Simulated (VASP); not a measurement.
## H2: relaxation of the atoms with PBEsol

System: H2, in a box.

```
H
1.0
     9.00000    0.00000    0.00000
     0.00000    9.20000    0.00000
     0.00000    0.00000    9.80000
H
2
Direct
  0.50000 0.50000 0.46173
  0.50000 0.50000 0.53827
```

| Item | Value |
| --- | --- |
| Program | VASP 6.6.1 |
| Task | relaxation of the atoms |
| Functional | PBEsol |
| Potentials or basis | VASP PAW PBE potentials, release 64 (H) |
| Cutoff | 450 eV |
| k mesh | 1 × 1 × 1 |
| Occupations | fermi-dirac, width 0.01 eV |
| Spin | no spin polarisation |
| Dipole correction | no |
| Further INCAR settings | ALGO = Normal; EDIFF = 1e-07; IBRION = 2; EDIFFG = -0.003; NSW = 100 |

```yaml
Energy_gained_by_relaxing: 0.6 meV/atom
Ionic_steps: 3
```

The path:
```tsv
step	energy change (eV)	largest force (eV/Å)	pressure (GPa)
1	0.0000	0.2980	0.00
2	0.0051	0.6213	-0.05
3	-0.0013	0.0002	-0.01
```

Final structure:
```cif
data_structure
_symmetry_space_group_name_H-M 'P 1'
_symmetry_Int_Tables_number 1
_cell_length_a 9.0000
_cell_length_b 9.2000
_cell_length_c 9.8000
_cell_angle_alpha 90.000
_cell_angle_beta 90.000
_cell_angle_gamma 90.000
_cell_volume 811.44
loop_
_atom_site_label
_atom_site_type_symbol
_atom_site_fract_x
_atom_site_fract_y
_atom_site_fract_z
_atom_site_occupancy
H1 H 0.50000 0.50000 0.46129 1
H2 H 0.50000 0.50000 0.53871 1
```

Levels at points of the mesh, in eV from the Fermi level:
```
           k point  band 1  band 2  band 3  band 4  band 5
(0.00, 0.00, 0.00)   -0.26    9.66   10.27   10.98   11.03
```

It took 91 s on 1 thread of Intel(R) Xeon(R) Processor (Emerald Rapids), with other jobs on the host, peak memory 0.58 GiB.

Caveat: the PAW data sets were made with another functional, which shifts forces and pressure a little.
